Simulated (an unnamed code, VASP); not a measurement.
**One calculation of Sr, two programs**

File INCAR:

```
PREC = Accurate
ENCUT = 520
EDIFF = 1E-7
ISMEAR = 0
SIGMA = 0.1
LREAL = False
LASPH = True
NELM = 60
ALGO = Fast
ISIF = 2
LWAVE = False
LCHARG = False
GGA = PS
NBANDS = 28
```

File KPOINTS:

```
regular mesh
0
Gamma
  8 8 8
```

Contents of POSCAR:

```
Sr
1.0
   -4.0972916985      4.0972916985      3.6314596690
    4.0972916985     -4.0972916985      3.6314596690
    4.0972916985      4.0972916985     -3.6314596690
Sr
4
Direct
    0.1594483589      0.6594483589      0.8188967078
    0.8405516411      0.3405516411      0.1811032922
    0.6594483589      0.8405516411      0.5000000000
    0.3405516411      0.1594483589      0.5000000000
```

Input for the unnamed code:

```yaml
crystal:
  lattice:
    - [-4.0972916985, 4.0972916985, 3.631459669]
    - [4.0972916985, -4.0972916985, 3.631459669]
    - [4.0972916985, 4.0972916985, -3.631459669]
  atoms:
    - { symbol: Sr, position: [0.1594483589, 0.6594483589, 0.8188967078] }
    - { symbol: Sr, position: [0.8405516411, 0.3405516411, 0.1811032922] }
    - { symbol: Sr, position: [0.6594483589, 0.8405516411, 0.5] }
    - { symbol: Sr, position: [0.3405516411, 0.1594483589, 0.5] }
basis:
  ecutwfc: 420
kpoints:
  mp_grid: { grid: [8, 8, 8] }
hamiltonian:
  xc: pbesol
scf:
  occupations: { method: gaussian, width: 0.1 }
output:
  forces: true
  stress: true
  eigenvalues: true
```

Alike in both runs: task single point; functional PBEsol; k mesh 8 × 8 × 8; occupations gaussian, width 0.1 eV; no spin polarisation.

```csv
,VASP,unnamed code
version,VASP 6.6.1,unnamed code
potentials or method,"VASP PAW PBE potentials, release 64 (Sr_sv)","scalar-relativistic, plane waves, PAW"
plane-wave cutoff (eV),520,420
valence electrons in the cell,40,40
```

VASP gave:

* gap on the k mesh at the Fermi level (eV): none
* pressure (GPa): -0.5
* traceless stress, the component that is largest in VASP (GPa): -0.75
* rms of the force components (eV/Å): 0.217

**Question.** Estimate the unnamed code's values.

**Answer.** gap on the k mesh at the Fermi level (eV): none; pressure (GPa): -0.5; traceless stress, the component that is largest in VASP (GPa): -0.75; rms of the force components (eV/Å): 0.216.

VASP's potentials were made for PBE, not for PBEsol. Atom by atom the forces differ by 0.001 eV/Å (rms over components). A gap of «none» marks a metal or a gap that the smearing closes.
